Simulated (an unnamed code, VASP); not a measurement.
# Ag: VASP beside the unnamed code

```
CELL_PARAMETERS angstrom
0.00000 1.94094 2.14526
1.94094 0.00000 2.14526
1.94094 1.94094 0.00000
ATOMIC_POSITIONS crystal
Ag 0.00000 0.00000 0.00000
```

Change from the starting cell: strain -0.050 along x and y, +0.050 along z, atoms carried along.

Alike in both runs: task single point; functional PBE; k mesh 20 × 20 × 20; occupations gaussian, width 0.15 eV; no spin polarisation.

|  | VASP | unnamed code |
| --- | --- | --- |
| version | VASP 6.6.1 | unnamed code |
| potentials or method | VASP PAW PBE potentials, release 64 (Ag) | scalar-relativistic, plane waves, PAW |
| plane-wave cutoff (eV) | 520 | 420 |
| valence electrons in the cell | 11 | 19 |

```tsv
	VASP	unnamed code	unnamed code less VASP
gap on the k mesh at the Fermi level (eV)	none	none	-
pressure (GPa)	12.3	12.5	+0.21
traceless stress, the component that is largest in VASP (GPa)	-4.43	-4.45	-0.028
```

A gap of «none» marks a metal or a gap that the smearing closes. With one functional, cell and mesh, what is left measures potentials, basis and numerics. VASP's potentials hold 11 valence electrons a cell and the unnamed code's 19, so a difference there can come from the potentials and not from the codes.

Time and hardware:

- unnamed code: 10 s of wall time on 1 thread of an Arm Neoverse V1, started by `dft run input.yaml --threads 1 --pin off --max-ram 2560MiB --backend cpu --events-out ev --progress --plain --runs-dir out`.

Each time is that of a single run on a shared host, so it is rough. A time includes anything else that the run computed. The unnamed code was a development build. These times show the scale of the cost.
